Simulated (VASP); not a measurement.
Runs of VASP 6.6.1 on TiS2. The structure is that of space group P-3m1 (No. 164), or close to it. The cells are those of the table. 

```tsv
level	potentials or basis	cell	k mesh	smearing	gap on the mesh (eV)	pressure (GPa)	largest force (eV/Å)
PBE	VASP PAW PBE potentials, release 64 (Ti_sv, S)	a = 3.412, b = 3.412, c = 5.695 Å, angles 90.0, 90.0, 120.0°, 3 atoms	4 × 4 × 2	fermi-dirac 0.03 eV	none	0.5	(a)
LDA	VASP PAW LDA potentials, release 64 (Ti_sv, S)	a = 3.435, b = 3.435, c = 5.733 Å, angles 90.0, 90.0, 120.0°, 3 atoms	9 × 9 × 5	fermi-dirac 0.05 eV	none	-7.9	0.62
LDA	VASP PAW LDA potentials, release 64 (Ti_sv, S)	a = 3.389, b = 3.389, c = 5.657 Å, angles 90.0, 90.0, 120.0°, 3 atoms	9 × 9 × 5	fermi-dirac 0.05 eV	none	-4.4	0.19
PBE	VASP PAW PBE potentials, release 64 (Ti_sv, S)	a = 3.412, b = 3.412, c = 5.695 Å, angles 90.0, 90.0, 120.0°, 3 atoms	5 × 5 × 3	fermi-dirac 0.03 eV	none	0.5	0.11
LDA	VASP PAW LDA potentials, release 64 (Ti_sv, S)	a = 3.366, b = 3.366, c = 5.618 Å, angles 90.0, 90.0, 120.0°, 3 atoms	9 × 9 × 5	fermi-dirac 0.05 eV	none	(b)	0.04
```

Alike in all rows: task single point; no spin polarisation; cutoff (eV) 500.

Q: Fill in the values left out.

A: (a) 0.05; (b) -2.4.

Caveats: some runs use coarse meshes.

A gap of «none» marks levels without a gap at the run's occupations.

Wall time of the runs with 3 atoms in the input: PBE single point (2 runs), 25 to 29 s each; LDA single point (3 runs), 49 to 54 s each. They ran on one MPI rank of various AMD EPYC and Intel Xeon processors. Launch command: `mpirun -np 1 vasp_std > vasp.out`. Each time covers all that its run computed. The hosts were shared with other jobs, which can slow a run.
